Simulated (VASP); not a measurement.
# CmSe (P-6m2) in VASP: a series of runs

CmSe is run at these levels: PBEsol; tasks: single point.

Everything below comes from runs of VASP 6.6.1. Logs are shortened: lines on timing, memory, paths and dates and some standing lists are left out, and cuts for length are marked.

## 1. The cell of the first run

The structure is hexagonal, space group P-6m2 (No. 187). Conventional cell: a = 3.858 Å, b = 3.858 Å, c = 3.835 Å, α = 90.00°, β = 90.00°, γ = 120.00°. Cm (site symmetry -6m2) has 6 Se at 2.94 Å and 8 Cm at 3.84 to 3.86 Å within 3.9 Å. Within 3.9 Å of Se (site symmetry -6m2) lie 6 Cm at 2.94 Å and 8 Se at 3.84 to 3.86 Å.

## 2. Single point, PBEsol, collinear spin

Contents of INCAR:

```
SYSTEM = CmSe
PREC = Accurate
ENCUT = 520
EDIFF = 1E-7
ISMEAR = 0
SIGMA = 0.05
LREAL = .FALSE.
LASPH = .TRUE.
NELM = 150
ALGO = Normal
ISIF = 2
LWAVE = .FALSE.
LCHARG = .FALSE.
ISPIN = 2
MAGMOM = 7.58 0
LORBIT = 11
LMAXMIX = 6
GGA = PS
NBANDS = 23
```

Contents of KPOINTS:

```
Automatic mesh
0
G
  10 10 8
  0 0 0
```

Contents of POSCAR:

```
CmSe
1.0
    3.8578698760      0.0000000000      0.0000000000
   -1.9289349380      3.3410133171      0.0000000000
    0.0000000000      0.0000000000      3.8350221392
Cm Se
1 1
Direct
    0.0000000000      0.0000000000      0.0000000000
    0.6666666667      0.3333333333      0.5000000000
```

Potentials or basis: VASP PAW PBE potentials, release 64 (Cm, Se).

On the command line:

```sh
> cat potpaw_PBE.64/Cm/POTCAR potpaw_PBE.64/Se/POTCAR > POTCAR
> mpirun -np 1 vasp_std > vasp.out
```

OUTCAR:

```text
SYSTEM = CmSe
   PREC = Accurate
   ENCUT = 520
   EDIFF = 1E-7
   ISMEAR = 0
   LREAL = .FALSE.
   LASPH = .TRUE.
   NELM = 150
   ISIF = 2
   ISPIN = 2
   LORBIT = 11
   GGA = PS

 ion  position               nearest neighbor table
   1  0.000  0.000  0.000-   2 2.94   2 2.94   2 2.94   2 2.94   2 2.94   2 2.94
   2  0.667  0.333  0.500-   1 2.94   1 2.94   1 2.94   1 2.94   1 2.94   1 2.94

  LATTYP: Found a hexagonal cell.
 ALAT       =     3.8578698760
 C/A-ratio  =     0.9940776290

  Lattice vectors:

 A1 = (   3.8578698760,   0.0000000000,   0.0000000000)
 A2 = (  -1.9289349380,   3.3410133171,   0.0000000000)
 A3 = (   0.0000000000,   0.0000000000,   3.8350221392)

Analysis of symmetry for initial positions (statically):
=====================================================================
 Subroutine PRICEL returns:
 Original cell was already a primitive cell.

 Routine SETGRP: Setting up the symmetry group for a
 hexagonal supercell.

 Subroutine GETGRP returns: Found 12 space group operations
 (whereof 12 operations were pure point group operations)
 out of a pool of 24 trial point group operations.

The static configuration has the point symmetry D_3h.

Analysis of symmetry for dynamics (positions and initial velocities):
=====================================================================
 Subroutine PRICEL returns:
 Original cell was already a primitive cell.

 Routine SETGRP: Setting up the symmetry group for a
 hexagonal supercell.

 Subroutine GETGRP returns: Found 12 space group operations
 (whereof 12 operations were pure point group operations)
 out of a pool of 24 trial point group operations.

The dynamic configuration has the point symmetry D_3h.

Analysis of structural, dynamic, and magnetic symmetry:
=====================================================================
 Subroutine PRICEL returns:
 Original cell was already a primitive cell.

 Routine SETGRP: Setting up the symmetry group for a
 hexagonal supercell.

 Subroutine GETGRP returns: Found 12 space group operations
 (whereof 12 operations were pure point group operations)
 out of a pool of 24 trial point group operations.

The overall configuration has the point symmetry D_3h.

 Subroutine INISYM returns: Found 12 space group operations
 (whereof 12 operations are pure point group operations),
[... 115 lines left out ...]
     AMIX     =   0.40;   BMIX     =  1.00
     AMIX_MAG =   1.60;   BMIX_MAG =  1.00
  volume/ion in A,a.u.               =      24.72       166.79
  Fermi-wavevector in a.u.,A,eV,Ry     =   1.286710  2.431529 22.526115  1.655623
  Thomas-Fermi vector in A             =   2.418768
   LORBIT       =     11    0 simple, 1 ext, 2 COOP (PROOUT), +10 PAW based schemes
   GGA     = PS    functional components
   LHFCALC =     F    Hartree Fock is set to
   AEXX    =    0.0000 exact exchange contribution
   IVDW    =     0    specifies the selected vdW correction
   LEPSILON=     F    determine dielectric tensor
   LRPA    =     F    only Hartree local field effects (RPA)
 spin polarized calculation
 Gauss-broadening in eV      SIGMA  =   0.05
  energy-cutoff  :      520.00
  volume of cell :       49.43
 maximum number of plane-waves:      1348
 NGX is ok and might be reduce to    30
   NGX = 15   NGY = 15   NGZ = 15

 number of electron      24.0000000 magnetization       7.7590561

 Free energy of the ion-electron system (eV)
  ---------------------------------------------------
  ext. energy  EPLUGINS =         0.00000000
  ---------------------------------------------------
  free energy    TOTEN  =       -25.05692829 eV

  energy without entropy =      -25.05552273  energy(sigma->0) =      -25.05622551

 E-fermi :   8.5972     XC(G=0): -10.8844

 val. band max:        8.5944224544   @ k =   0.4000  -0.0000   0.1250
 cond. band min:       8.5974301651   @ k =   0.3000   0.1000   0.0000
 fundamental gap:      0.0030077107
 Fermi energy:         8.5971967146

 spin component 1

 k-point     1 :       0.0000    0.0000    0.0000
  band No.  band energies     occupation
      1     -43.8208      1.00000
      2     -13.5837      1.00000
      3     -13.5147      1.00000
      4     -13.5147      1.00000
      5      -5.9628      1.00000
      6       4.8441      1.00000
[... 613 lines left out ...]
     22      15.5269      0.00000
     23      18.5292      0.00000

 [... further k-points ...]

 spin component 2

 k-point     1 :       0.0000    0.0000    0.0000
  band No.  band energies     occupation
      1     -40.0838      1.00000
      2     -10.8240      1.00000
      3     -10.6598      1.00000
      4     -10.6598      1.00000
      5      -5.8272      1.00000
      6       5.8597      1.00000
[... 613 lines left out ...]
     22      16.9283      0.00000
     23      19.4531      0.00000

 [... further k-points ...]

------------------------ aborting loop because EDIFF is reached ----------------------------------------

  FORCE on cell =-STRESS in cart. coord.  units (eV):
  Direction    XX          YY          ZZ          XY          YZ          ZX
  --------------------------------------------------------------------------------------
  -------------------------------------------------------------------------------------
  Total       -0.0844908     -0.0844908     -0.0559174      0.0000000     -0.0000000      0.0000000
  in kB       -2.7385866     -2.7385866     -1.8124424      0.0000000     -0.0000000      0.0000000
  external PRESSURE =      -2.4298718 kB  Pullay stress =       0.0000000 kB

 VOLUME and BASIS-vectors are now :
 -----------------------------------------------------------------------------
  energy-cutoff  :      520.00
  volume of cell :       49.43
      direct lattice vectors                 reciprocal lattice vectors
     3.857869876  0.000000000  0.000000000     0.259210402  0.149655195  0.000000000
    -1.928934938  3.341013317  0.000000000     0.000000000  0.299310390  0.000000000
     0.000000000  0.000000000  3.835022139     0.000000000  0.000000000  0.260754688

 POSITION                                       TOTAL-FORCE (eV/Angst)
 -----------------------------------------------------------------------------------
      0.00000      0.00000      0.00000         0.000000     -0.000000      0.000000
      1.92893      1.11367      1.91751        -0.000000      0.000000      0.000000
 -----------------------------------------------------------------------------------
    total drift:                               -0.000000      0.000000      0.000000

  FREE ENERGIE OF THE ION-ELECTRON SYSTEM (eV)
  ---------------------------------------------------
  free  energy   TOTEN  =       -25.0569282940 eV

  energy  without entropy=      -25.0555227292  energy(sigma->0) =      -25.05622551

 total charge

# of ion       s       p       d       f       tot
--------------------------------------------------
    1        2.154   6.218   0.848   6.970  16.190
    2        1.435   2.441   0.041   0.000   3.917
--------------------------------------------------
tot          3.589   8.659   0.889   6.970  20.107

 magnetization (x)

# of ion       s       p       d       f       tot
--------------------------------------------------
    1        0.041  -0.064   0.385   6.702   7.063
    2       -0.005  -0.047   0.022   0.000  -0.031
--------------------------------------------------
tot          0.035  -0.111   0.407   6.702   7.032
```

It took 4.5 min on 1 thread of Intel Xeon Platinum 8259CL at 2.50GHz (Skylake/Cascade Lake), shared host; peak memory 0.3 GiB.

What came out:

```yaml
Free_energy: -25.0569 eV
Pressure: -0.2 GPa
Net_moment: 7.76 μB per cell
Site_moments: Cm +7.06; Se -0.03 μB
Valence_electrons_inside_the_program's_atomic_spheres: Cm 16.19; Se 3.92
```

Levels at points of the mesh, in eV from the Fermi level:
Spin up:
```csv
k point,band 13,band 14,band 15,band 16,band 17,band 18,band 19,band 20
"(0.00, 0.00, 0.00)",-2.60,-2.60,-2.22,-1.54,0.55,3.38,3.38,3.44
"(0.50, 0.00, 0.00)",-2.96,-2.62,-1.64,-1.56,2.52,3.44,4.20,4.32
"(0.00, 0.00, 0.50)",-2.94,-1.80,-1.80,0.61,0.61,2.71,2.79,2.79
"(0.50, 0.00, 0.50)",-2.98,-2.94,-2.92,-0.24,3.08,4.49,4.60,5.30
```
Spin down:
```csv
k point,band 4,band 5,band 6,band 7,band 8,band 9,band 10,band 11,band 12,band 13
"(0.00, 0.00, 0.00)",-19.26,-14.42,-2.74,-2.74,-2.50,-0.76,0.07,0.61,0.61,0.69
"(0.50, 0.00, 0.00)",-19.31,-13.17,-5.67,-3.52,-2.65,-0.31,0.56,0.61,0.79,0.83
"(0.00, 0.00, 0.50)",-19.20,-12.90,-6.30,-2.76,-2.76,0.40,0.47,0.92,0.92,1.03
"(0.50, 0.00, 0.50)",-19.33,-13.48,-4.57,-4.27,-3.62,0.48,0.60,0.70,0.82,0.85
```

Caveat: the magnetic or orbital state may not be the lowest; the PAW data sets were made with another functional, which shifts forces and pressure a little; spin-orbit coupling is left out, which moves the levels of the heavy elements.

## 3. Single point, PBEsol, collinear spin

This run uses another cell than the first one, of 27.44 Å³/atom.

Contents of INCAR:

```
SYSTEM = CmSe
PREC = Accurate
ENCUT = 520
EDIFF = 1E-6
ISMEAR = 0
SIGMA = 0.05
LREAL = .False.
LASPH = .True.
NELM = 150
ALGO = Normal
ISIF = 2
LWAVE = .False.
LCHARG = .False.
ISPIN = 2
MAGMOM = 7 0
LORBIT = 11
LMAXMIX = 6
GGA = PS
NBANDS = 23
```

Contents of KPOINTS:

```
Automatic mesh
0
Gamma
  6 6 6
  0 0 0
```

Contents of POSCAR:

```
CmSe
1.0
    4.0192058826      0.0000000000      0.0000000000
   -2.0096029414      3.4807343973      0.0000000000
    0.0000000000      0.0000000000      3.9225458134
Cm Se
1 1
Direct
    0.0000000000      0.0000000000      0.0000000000
    0.6666666667      0.3333333333      0.5000000000
```

Potentials or basis: VASP PAW PBE potentials, release 64 (Cm, Se).

On the command line:

```sh
> cat potpaw_PBE.64/Cm/POTCAR potpaw_PBE.64/Se/POTCAR > POTCAR
> mpirun -np 1 vasp_std > vasp.out
```

OUTCAR:

```text
SYSTEM = CmSe
   PREC = Accurate
   ENCUT = 520
   EDIFF = 1E-6
   ISMEAR = 0
   LREAL = .False.
   LASPH = .True.
   NELM = 150
   ISIF = 2
   ISPIN = 2
   LORBIT = 11
   GGA = PS

 ion  position               nearest neighbor table
   1  0.000  0.000  0.000-   2 3.04   2 3.04   2 3.04   2 3.04   2 3.04   2 3.04
   2  0.667  0.333  0.500-   1 3.04   1 3.04   1 3.04   1 3.04   1 3.04   1 3.04

  LATTYP: Found a hexagonal cell.
 ALAT       =     4.0192058826
 C/A-ratio  =     0.9759504559
[... 1467 lines left out ...]
  external PRESSURE =     -67.2786018 kB  Pullay stress =       0.0000000 kB

 VOLUME and BASIS-vectors are now :
 -----------------------------------------------------------------------------
  energy-cutoff  :      520.00
  volume of cell :       54.88
      direct lattice vectors                 reciprocal lattice vectors
     4.019205883  0.000000000  0.000000000     0.248805368  0.143647846  0.000000000
    -2.009602941  3.480734397  0.000000000     0.000000000  0.287295693  0.000000000
     0.000000000  0.000000000  3.922545813     0.000000000  0.000000000  0.254936474

 POSITION                                       TOTAL-FORCE (eV/Angst)
 -----------------------------------------------------------------------------------
      0.00000      0.00000      0.00000         0.000000     -0.000000      0.000000
      2.00960      1.16024      1.96127        -0.000000      0.000000      0.000000
 -----------------------------------------------------------------------------------
    total drift:                               -0.000000      0.000000      0.000000

  FREE ENERGIE OF THE ION-ELECTRON SYSTEM (eV)
  ---------------------------------------------------
  free  energy   TOTEN  =       -24.9421291436 eV

  energy  without entropy=      -24.9415576527  energy(sigma->0) =      -24.94184340

 total charge

# of ion       s       p       d       f       tot
--------------------------------------------------
    1        2.148   6.195   0.756   6.960  16.059
    2        1.436   2.395   0.030   0.000   3.862
--------------------------------------------------
tot          3.584   8.590   0.786   6.960  19.920

 magnetization (x)

# of ion       s       p       d       f       tot
--------------------------------------------------
    1        0.044  -0.077   0.395   6.748   7.110
    2       -0.004  -0.054   0.020   0.000  -0.038
--------------------------------------------------
tot          0.040  -0.131   0.415   6.748   7.072
```

OSZICAR:

```text
N       E                     dE             d eps       ncg     rms          rms(c)
DAV:   1     0.169159152147E+03    0.16916E+03   -0.10209E+04  2616   0.125E+03
DAV:   2     0.720726384384E-01   -0.16909E+03   -0.15788E+03  2847   0.273E+02
DAV:   3    -0.283816084398E+02   -0.28454E+02   -0.27995E+02  3129   0.103E+02
DAV:   4    -0.299475789982E+02   -0.15660E+01   -0.15575E+01  3930   0.213E+01
[... 19 lines left out ...]
DAV:  24    -0.249423055712E+02    0.64250E-03   -0.11510E-03  3238   0.232E-01    0.280E-01
DAV:  25    -0.249421251761E+02    0.18040E-03   -0.77751E-04  3574   0.217E-01    0.862E-02
DAV:  26    -0.249421307797E+02   -0.56036E-05   -0.11412E-04  4323   0.759E-02    0.436E-02
DAV:  27    -0.249421290367E+02    0.17430E-05   -0.68653E-06  3481   0.221E-02    0.252E-02
DAV:  28    -0.249421291436E+02   -0.10684E-06   -0.35709E-07  1748   0.478E-03
   1 F= -.24942129E+02 E0= -.24941843E+02  d E =-.571491E-03  mag=     7.8706
```

stdout:

```text
POSCAR found type information on POSCAR CmSe
 POSCAR found :  2 types and       2 ions
 scaLAPACK will be used
 -----------------------------------------------------------------------------
|                                                                             |
|                                                                             |
|     You enforced a specific xc type in the INCAR file but a different       |
|     I HOPE YOU KNOW WHAT YOU ARE DOING!                                     |
|                                                                             |
 -----------------------------------------------------------------------------

 LDA part: xc-table for (Slater+PW92), standard interpolation
 POSCAR, INCAR and KPOINTS ok, starting setup
 FFT: planning ... GRIDC
 FFT: planning ... GRID_SOFT
 FFT: planning ... GRID
 WAVECAR not read
 entering main loop
```

It took 2.1 min on 1 thread of Intel Xeon Platinum 8259CL at 2.50GHz (Skylake/Cascade Lake), shared host; peak memory 0.25 GiB.

What came out:

| Item | Value |
| --- | --- |
| Free energy | -24.9421 eV |
| Pressure | -6.7 GPa |
| Net moment | 7.87 μB per cell |
| Site moments | Cm +7.11; Se -0.04 μB |
| Valence electrons inside the program's atomic spheres | Cm 16.06; Se 3.86 |

Levels at points of the mesh, in eV from the Fermi level:
Spin up:
```tsv
k point	band 12	band 13	band 14	band 15	band 16	band 17	band 18	band 19	band 20	band 21
(0.00, 0.00, 0.00)	-3.23	-2.72	-2.72	-2.01	-1.79	-0.10	2.98	2.98	3.09	3.09
(0.50, 0.00, 0.00)	-3.31	-3.25	-2.72	-1.97	-1.36	2.35	2.86	3.50	3.92	3.95
(0.00, 0.00, 0.50)	-3.26	-3.23	-2.02	-2.02	0.59	0.59	2.47	2.48	2.48	3.80
(0.50, 0.00, 0.50)	-3.28	-3.27	-3.22	-3.13	-0.37	2.59	3.84	3.97	4.65	5.56
```
Spin down:
| k point | band 5 | band 6 | band 7 | band 8 | band 9 | band 10 | band 11 | band 12 |
| --- | --- | --- | --- | --- | --- | --- | --- | --- |
| (0.00, 0.00, 0.00) | -14.07 | -2.72 | -2.72 | -2.47 | -0.44 | -0.05 | 0.44 | 0.44 |
| (0.50, 0.00, 0.00) | -13.16 | -5.33 | -3.24 | -2.68 | -0.08 | 0.40 | 0.47 | 0.60 |
| (0.00, 0.00, 0.50) | -12.98 | -5.90 | -2.72 | -2.72 | 0.30 | 0.33 | 0.68 | 0.68 |
| (0.50, 0.00, 0.50) | -13.31 | -4.40 | -4.06 | -3.46 | 0.34 | 0.44 | 0.51 | 0.57 |

Caveat: the magnetic or orbital state may not be the lowest; the cell stands under tension; the PAW data sets were made with another functional, which shifts forces and pressure a little; spin-orbit coupling is left out, which moves the levels of the heavy elements.

## 4. Single point, PBEsol, collinear spin

This run uses another cell than the first one, of 25.00 Å³/atom.

Contents of INCAR:

```
SYSTEM = CmSe
PREC = Accurate
ENCUT = 520
EDIFF = 1E-7
ISMEAR = 0
SIGMA = 0.05
LREAL = .False.
LASPH = .True.
NELM = 150
ALGO = Fast
ISIF = 2
LWAVE = .False.
LCHARG = .True.
ISPIN = 2
MAGMOM = 7.65 0
LORBIT = 11
LMAXMIX = 6
GGA = PS
LELF = .True.
LVHAR = .True.
NBANDS = 23
```

Contents of KPOINTS:

```
regular mesh
0
Gamma
  10 10 8
  0 0 0
```

Contents of POSCAR:

```
CmSe
1.0
    3.8726563393      0.0000000000      0.0000000000
   -1.9363281697      3.3538187700      0.0000000000
    0.0000000000      0.0000000000      3.8497210317
Cm Se
1 1
Direct
    0.0000000000      0.0000000000      0.0000000000
    0.6666666667      0.3333333333      0.5000000000
```

On the command line:

```sh
> cat potpaw_PBE.64/Cm/POTCAR potpaw_PBE.64/Se/POTCAR > POTCAR
> mpirun -np 1 vasp_std > vasp.out
```

Wall time 6.2 min (1 thread of Intel Xeon Platinum 8259CL at 2.50GHz (Skylake/Cascade Lake), shared host); peak memory 0.3 GiB.

The run converged. Its results:

| Quantity | Value |
| --- | --- |
| Free energy | -25.0548 eV |
| Pressure | -1.1 GPa |
| Net moment | 7.77 μB per cell |
| Site moments | Cm +7.07; Se -0.03 μB |
| Valence electrons inside the program's atomic spheres | Cm 16.17; Se 3.91 |

Stress tensor (GPa, compression positive):
```
-1.07  0.00  0.00
 0.00 -1.07  0.00
 0.00  0.00 -1.17
```

Levels at points of the mesh, in eV from the Fermi level:
Spin up:
```
           k point  band 13  band 14  band 15  band 16  band 17  band 18  band 19  band 20
(0.00, 0.00, 0.00)    -2.61    -2.61    -2.21    -1.58     0.48     3.32     3.32     3.39
(0.50, 0.00, 0.00)    -2.99    -2.64    -1.68    -1.55     2.49     3.36     4.13     4.26
(0.00, 0.00, 0.50)    -2.97    -1.83    -1.83     0.61     0.61     2.66     2.76     2.76
(0.50, 0.00, 0.50)    -3.01    -2.98    -2.95    -0.27     3.02     4.40     4.53     5.22
```
Spin down:
| k point | band 4 | band 5 | band 6 | band 7 | band 8 | band 9 | band 10 | band 11 | band 12 | band 13 |
| --- | --- | --- | --- | --- | --- | --- | --- | --- | --- | --- |
| (0.00, 0.00, 0.00) | -19.29 | -14.39 | -2.73 | -2.73 | -2.51 | -0.73 | 0.06 | 0.59 | 0.59 | 0.66 |
| (0.50, 0.00, 0.00) | -19.34 | -13.18 | -5.64 | -3.50 | -2.66 | -0.28 | 0.54 | 0.59 | 0.77 | 0.80 |
| (0.00, 0.00, 0.50) | -19.24 | -12.93 | -6.26 | -2.75 | -2.75 | 0.39 | 0.45 | 0.89 | 0.89 | 1.00 |
| (0.50, 0.00, 0.50) | -19.36 | -13.47 | -4.55 | -4.25 | -3.60 | 0.46 | 0.58 | 0.67 | 0.79 | 0.82 |

Caveat: the magnetic or orbital state may not be the lowest; the PAW data sets were made with another functional, which shifts forces and pressure a little; spin-orbit coupling is left out, which moves the levels of the heavy elements. With open d or f shells a metallic result of PBEsol can be an artefact of self-interaction; +U or a hybrid may open a gap.

## 5. The runs side by side

| cell | k mesh | gap on the mesh (eV) | pressure (GPa) | moment (μB) |
| --- | --- | --- | --- | --- |
| a = 3.858, b = 3.858, c = 3.835 Å, angles 90.0, 90.0, 120.0°, 2 atoms | 10 × 10 × 8 | none | -0.2 | 7.76 |
| a = 4.019, b = 4.019, c = 3.923 Å, angles 90.0, 90.0, 120.0°, 2 atoms | 6 × 6 × 6 | none | -6.7 | 7.87 |
| a = 3.873, b = 3.873, c = 3.850 Å, angles 90.0, 90.0, 120.0°, 2 atoms | 10 × 10 × 8 | none | -1.1 | 7.77 |

Alike in all rows: task single point; level PBEsol; potentials or basis VASP PAW PBE potentials, release 64 (Cm, Se); spin collinear; cutoff (eV) 520; smearing gaussian 0.05 eV.

Caveats: the magnetic or orbital state may not be the lowest; the PAW data sets were made with another functional, which shifts forces and pressure a little; spin-orbit coupling is left out, which moves the levels of the heavy elements; the cell stands under tension (at least some runs).

Absolute energies hang on the potentials; compare differences alone.

The gap in the log of VASP goes by the Fermi energy; the results here count the filled bands.